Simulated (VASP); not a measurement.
# Na2Au3 (P1) in VASP: single point with PBE

Aim: the single point of Na2Au3 with PBE.

All numbers are computed with VASP 6.6.1; they aren't measurements. Logs are shortened: lines on timing, memory, paths and dates and some standing lists are left out, and cuts for length are marked.

### 1 The cell of the first run

The typed cell holds 5 atoms: a = 5.614 Å, b = 5.614 Å, c = 5.613 Å, α = 60.00°, β = 60.00°, γ = 60.00°.

### 2 Single point, PBE

INCAR reads:

```
SYSTEM = Na2Au3
  ALGO = Normal
  EDIFF = 1E-6
  ENCUT = 400
  GGA = PE
  GGA_COMPAT = .FALSE.
  ISIF = 2
  ISMEAR = 1
  LASPH = .TRUE.
  LCHARG = .FALSE.
  LREAL = .FALSE.
  LWAVE = .FALSE.
  NBANDS = 32
  NELM = 120
  PREC = Accurate
  SIGMA = 0.15
```

KPOINTS reads:

```
k-points
0
G
  3 3 3
  0 0 0
```

POSCAR reads:

```
Na2Au3
1.0
   -0.0000240000      3.9693100000      3.9695610000
    3.9695280000      0.0000290000      3.9695070000
    3.9693610000      3.9690890000      0.0001960000
Na Au
2 3
Direct
    1.0492103224      0.9657179722      0.0172089791
    0.2213064669      0.1936262696      0.2941177213
    0.6133480131      0.6532314442      0.6013147235
    0.1029034267      0.6358514268      0.6524539913
    0.6500794895      0.1484052730      0.5920488752
```

Potentials or basis: VASP PAW PBE potentials, release 64 (Na_pv, Au).

On the command line:

```
$ cat potpaw_PBE.64/Na_pv/POTCAR potpaw_PBE.64/Au/POTCAR > POTCAR
$ mpirun -np 1 vasp_std > vasp.out
```

OUTCAR:

```text
SYSTEM = Na2Au3
   EDIFF = 1E-6
   ENCUT = 400
   GGA = PE
   ISIF = 2
   ISMEAR = 1
   LASPH = .TRUE.
   LREAL = .FALSE.
   NELM = 120
   PREC = Accurate

 ion  position               nearest neighbor table
   1  0.049  0.966  0.017-   3 3.12   4 3.19
   2  0.221  0.194  0.294-   5 2.86   4 2.96   3 2.98
   3  0.613  0.653  0.601-   5 2.76   4 2.78   4 2.85   5 2.86   2 2.98   1 3.12
   4  0.103  0.636  0.652-   5 2.73   3 2.78   3 2.85   5 2.92   2 2.96   1 3.19
   5  0.650  0.148  0.592-   4 2.73   3 2.76   2 2.86   3 2.86   4 2.92

  LATTYP: Found a base centered monoclinic cell.
 ALAT       =     9.7229935685
 B/A-ratio  =     0.5773680138
 C/A-ratio  =     0.5773472875
 COS(beta)  =    -0.5774115024

  Lattice vectors:

 A1 = (   0.0000240000,  -3.9693100000,  -3.9695610000)
 A2 = (   3.9695520000,  -3.9692810000,  -0.0000540000)
 A3 = (  -3.9693850000,   0.0002210000,   3.9693650000)

Analysis of symmetry for initial positions (statically):
=====================================================================
 Subroutine PRICEL returns:
 Original cell was already a primitive cell.

 Routine SETGRP: Setting up the symmetry group for a
 base centered monoclinic supercell.

 Subroutine GETGRP returns: Found  1 space group operations
 (whereof  1 operations were pure point group operations)
 out of a pool of  4 trial point group operations.

The static configuration has the point symmetry C_1 .

Analysis of symmetry for dynamics (positions and initial velocities):
=====================================================================
 Subroutine PRICEL returns:
 Original cell was already a primitive cell.

 Routine SETGRP: Setting up the symmetry group for a
 base centered monoclinic supercell.

 Subroutine GETGRP returns: Found  1 space group operations
 (whereof  1 operations were pure point group operations)
 out of a pool of  4 trial point group operations.

The dynamic configuration has the point symmetry C_1 .

 Subroutine INISYM returns: Found  1 space group operations
 (whereof  1 operations are pure point group operations),
 and found     1 'primitive' translations

----------------------------------------------------------------------------------------

                                     Primitive cell

  volume of cell :     125.0810

  direct lattice vectors                    reciprocal lattice vectors
    -0.000024000  3.969310000  3.969561000    -0.125961035  0.125963447  0.125960782
     3.969528000  0.000029000  3.969507000     0.125956529 -0.125971381  0.125964177
     3.969361000  3.969089000  0.000196000     0.125967129  0.125977443 -0.125968715

  length of vectors
     5.613629522  5.613745485  5.613331834     0.218172159  0.218176099  0.218188338

  position of ions in fractional coordinates (direct lattice)
     0.049210322  0.965717972  0.017208979
     0.221306467  0.193626270  0.294117721
     0.613348013  0.653231444  0.601314724
     0.102903427  0.635851427  0.652453991
     0.650079490  0.148405273  0.592048875

  ion indices of the primitive-cell ions
   primitive index   ion index
                 1           1
                 2           2
                 3           3
                 4           4
                 5           5

----------------------------------------------------------------------------------------

 KPOINTS: k-points

Automatic generation of k-mesh.
 Grid dimensions read from file:
 generate k-points for:    3    3    3

 Generating k-lattice:

  Cartesian coordinates                     Fractional coordinates (reciprocal lattice)
    -0.041987012  0.041987816  0.041986927     0.333333333  0.000000000 -0.000000000
     0.041985510 -0.041990460  0.041988059    -0.000000000  0.333333333 -0.000000000
     0.041989043  0.041992481 -0.041989572    -0.000000000  0.000000000  0.333333333

  Length of vectors
     0.072724053  0.072725366  0.072729446

  Shift w.r.t. Gamma in fractional coordinates (k-lattice)
     0.000000000  0.000000000  0.000000000

 Subroutine IBZKPT returns following result:
 ===========================================

 Found     14 irreducible k-points:

 Following reciprocal coordinates:
            Coordinates               Weight
  0.000000  0.000000  0.000000      1.000000
  0.333333  0.000000  0.000000      2.000000
 -0.000000  0.333333 -0.000000      2.000000
  0.333333  0.333333  0.333333      2.000000
  0.333333  0.333333 -0.000000      2.000000
 -0.000000  0.333333  0.333333      2.000000
 -0.333333  0.333333 -0.000000      2.000000
 -0.333333  0.333333  0.333333      2.000000
  0.000000  0.000000  0.333333      2.000000
  0.333333 -0.000000  0.333333      2.000000
 -0.333333  0.000000  0.333333      2.000000
 -0.000000 -0.333333  0.333333      2.000000
 -0.333333 -0.333333  0.333333      2.000000
  0.333333 -0.333333  0.333333      2.000000
   k-points           NKPTS =     14   k-points in BZ     NKDIM =     14   number of bands    NBANDS=     32
   number of dos      NEDOS =    301   number of ions     NIONS =      5
   total plane-waves  NPLWV =  64000
   dimension x,y,z NGX =    40 NGY =   40 NGZ =   40
   dimension x,y,z NGXF=    80 NGYF=   80 NGZF=   80
   ions per type =               2   3
   NGX,Y,Z   is equivalent  to a cutoff of  11.85, 11.85, 11.85 a.u.
   NGXF,Y,Z  is equivalent  to a cutoff of  23.69, 23.69, 23.69 a.u.
 SYSTEM =  Na2Au3
   PREC   = accura    normal or accurate (medium, high low for compatibility)
   ISTART =      0    job   : 0-new  1-cont  2-samecut
   ICHARG =      2    charge: 1-file 2-atom 10-const
   ISPIN  =      1    spin polarized calculation?
   LNONCOLLINEAR =      F non collinear calculations
   LSORBIT =      F    spin-orbit coupling
   LASPH  =      T    aspherical Exc in radial PAW
   ENCUT  =  400.0 eV  29.40 Ry    5.42 a.u.   9.15  9.15  9.15*2*pi/ulx,y,z
   NELM   =    120;   NELMIN=  2; NELMDL= -5     # of ELM steps
   EDIFF  = 0.1E-05   stopping-criterion for ELM
   LREAL  =      F    real-space projection
   EDIFFG = 0.1E-04   stopping-criterion for IOM
   NSW    =      0    number of steps for IOM
   IBRION =     -1    ionic relax: 0-MD 1-quasi-New 2-CG
   NFREE  =      0    steps in history (QN), initial steepest desc. (CG)
   ISIF   =      2    stress and relaxation
   ISYM   =      2    0-nonsym 1-usesym 2-fastsym
   POTIM  = 0.5000    time-step for ionic-motion
   TEBEG  =    0.0;   TEEND  =   0.0 temperature during run
   PSTRESS=    0.0 pullay stress
   NELECT =      47.0000    total number of electrons
   NUPDOWN=      -1.0000    fix difference up-down
   EMIN   =  10.00;   EMAX   =-10.00  energy-range for DOS
   EFERMI =   0.00;   METHOD = LEGACY
   ISMEAR =     1;   SIGMA  =   0.15  broadening in eV -4-tet -1-fermi 0-gaus
   EFERMI_NEDOS =   21; number of points for ismear=-14 and -15
   IALGO  =     38    algorithm
   IMIX   =      4    mixing-type and parameters
     AMIX     =   0.40;   BMIX     =  1.00
     AMIX_MAG =   1.60;   BMIX_MAG =  1.00
  volume/ion in A,a.u.               =      25.02       168.82
  Fermi-wavevector in a.u.,A,eV,Ry     =   1.181346  2.232420 18.987991  1.395578
  Thomas-Fermi vector in A             =   2.317621
   LORBIT       =      0    0 simple, 1 ext, 2 COOP (PROOUT), +10 PAW based schemes
   GGA     = PE    functional components
   LHFCALC =     F    Hartree Fock is set to
   AEXX    =    0.0000 exact exchange contribution
   IVDW    =     0    specifies the selected vdW correction
   LEPSILON=     F    determine dielectric tensor
   LRPA    =     F    only Hartree local field effects (RPA)
 non-spin polarized calculation
 Methfessel and Paxton  Order N= 1 SIGMA  =   0.15
  energy-cutoff  :      400.00
  volume of cell :      125.08
 maximum number of plane-waves:      2301
 NGX is ok and might be reduce to    40
   NGX = 19   NGY = 19   NGZ = 19

 number of electron      46.9999993 magnetization

 Free energy of the ion-electron system (eV)
  ---------------------------------------------------
  ext. energy  EPLUGINS =         0.00000000
  ---------------------------------------------------
  free energy    TOTEN  =       -13.80035295 eV

  energy without entropy =      -13.79755326  energy(sigma->0) =      -13.79941972

 E-fermi :   3.9536     XC(G=0):  -9.0938

 val. band max:        3.8777131394   @ k =   0.3333   0.3333  -0.0000
 cond. band min:       3.9692900745   @ k =  -0.0000   0.3333   0.3333
 fundamental gap:      0.0915769352
 Fermi energy:         3.9536313434

 k-point     1 :       0.0000    0.0000    0.0000
  band No.  band energies     occupation
      1     -20.8330      2.00000
      2     -20.8082      2.00000
      3     -20.7953      2.00000
      4     -20.7553      2.00000
      5     -20.7494      2.00000
      6     -20.7412      2.00000
[... 24 lines left out ...]
     31       8.3030      0.00000
     32       9.4782      0.00000

 k-point     2 :       0.3333    0.0000    0.0000
  band No.  band energies     occupation
      1     -20.8332      2.00000
      2     -20.8087      2.00000
      3     -20.7962      2.00000
      4     -20.7550      2.00000
      5     -20.7497      2.00000
      6     -20.7408      2.00000
[... 24 lines left out ...]
     31       9.8174      0.00000
     32      10.0490      0.00000

 k-point     3 :      -0.0000    0.3333   -0.0000
  band No.  band energies     occupation
      1     -20.8334      2.00000
      2     -20.8082      2.00000
      3     -20.7956      2.00000
      4     -20.7567      2.00000
      5     -20.7492      2.00000
      6     -20.7403      2.00000
[... 24 lines left out ...]
     31       9.7820      0.00000
     32      10.0874      0.00000

 k-point     4 :       0.3333    0.3333    0.3333
  band No.  band energies     occupation
      1     -20.8304      2.00000
      2     -20.8096      2.00000
      3     -20.7962      2.00000
      4     -20.7595      2.00000
      5     -20.7469      2.00000
      6     -20.7408      2.00000
[... 304 lines left out ...]
     31      10.4191      0.00000
     32      11.7101      0.00000

 k-point    13 :      -0.3333   -0.3333    0.3333
  band No.  band energies     occupation
      1     -20.8315      2.00000
      2     -20.8095      2.00000
      3     -20.7966      2.00000
      4     -20.7598      2.00000
      5     -20.7472      2.00000
      6     -20.7405      2.00000
[... 24 lines left out ...]
     31      10.4347      0.00000
     32      11.6664      0.00000

 k-point    14 :       0.3333   -0.3333    0.3333
  band No.  band energies     occupation
      1     -20.8313      2.00000
      2     -20.8094      2.00000
      3     -20.7968      2.00000
      4     -20.7596      2.00000
      5     -20.7468      2.00000
      6     -20.7411      2.00000
[... 24 lines left out ...]
     31       9.9132      0.00000
     32      11.7294      0.00000

------------------------ aborting loop because EDIFF is reached ----------------------------------------

  FORCE on cell =-STRESS in cart. coord.  units (eV):
  Direction    XX          YY          ZZ          XY          YZ          ZX
  --------------------------------------------------------------------------------------
  -------------------------------------------------------------------------------------
  Total       -2.6645289     -2.3559938     -2.2703465      0.9375614     -1.0563544     -1.1032026
  in kB      -34.1302787    -30.1782137    -29.0811480     12.0093390    -13.5309729    -14.1310581
  external PRESSURE =     -31.1298801 kB  Pullay stress =       0.0000000 kB

 VOLUME and BASIS-vectors are now :
 -----------------------------------------------------------------------------
  energy-cutoff  :      400.00
  volume of cell :      125.08
      direct lattice vectors                 reciprocal lattice vectors
    -0.000024000  3.969310000  3.969561000    -0.125961035  0.125963447  0.125960782
     3.969528000  0.000029000  3.969507000     0.125956529 -0.125971381  0.125964177
     3.969361000  3.969089000  0.000196000     0.125967129  0.125977443 -0.125968715

 POSITION                                       TOTAL-FORCE (eV/Angst)
 -----------------------------------------------------------------------------------
      3.90175      0.26366      4.02877        -0.004173     -0.167402     -0.107785
      1.93606      2.04582      1.64715         0.022237     -0.055099      0.750840
      4.97984      4.82126      5.02785         0.002931      0.464775      0.158492
      5.11385      2.99812      2.93263        -0.441566      0.214318     -0.265347
      2.93914      4.93027      3.16974         0.420571     -0.456593     -0.536200
 -----------------------------------------------------------------------------------
    total drift:                               -0.000520      0.000731      0.000462

  FREE ENERGIE OF THE ION-ELECTRON SYSTEM (eV)
  ---------------------------------------------------
  free  energy   TOTEN  =       -13.8003529516 eV

  energy  without entropy=      -13.7975532620  energy(sigma->0) =      -13.79941972
```

Run time: 71 s. Hardware: 1 thread of Intel Xeon 8481C, shared host; peak memory 0.24 GiB.

Results:

```
Free energy            : -13.8004 eV
Pressure               : -3.1 GPa
Largest force          : 0.820 eV/Å
Band gap on the k mesh : zero (an odd number of electrons rules out a gap without spin polarisation)
```

Forces in eV/Å, atoms in the order of the input:
```
Na  -0.004 -0.167 -0.108
Na   0.022 -0.055  0.751
Au   0.003  0.465  0.158
Au  -0.442  0.214 -0.265
Au   0.421 -0.457 -0.536
```

Stress tensor (GPa, compression positive):
```
-3.41  1.20 -1.41
 1.20 -3.02 -1.35
-1.41 -1.35 -2.91
```

Caveat: the k points lie up to 0.46 Å⁻¹ apart, too coarse for converged energies and pressures of a metal; spin-orbit coupling is left out, which moves the levels of the heavy elements.

The gap in the log of VASP goes by the Fermi energy; the results here count the filled bands.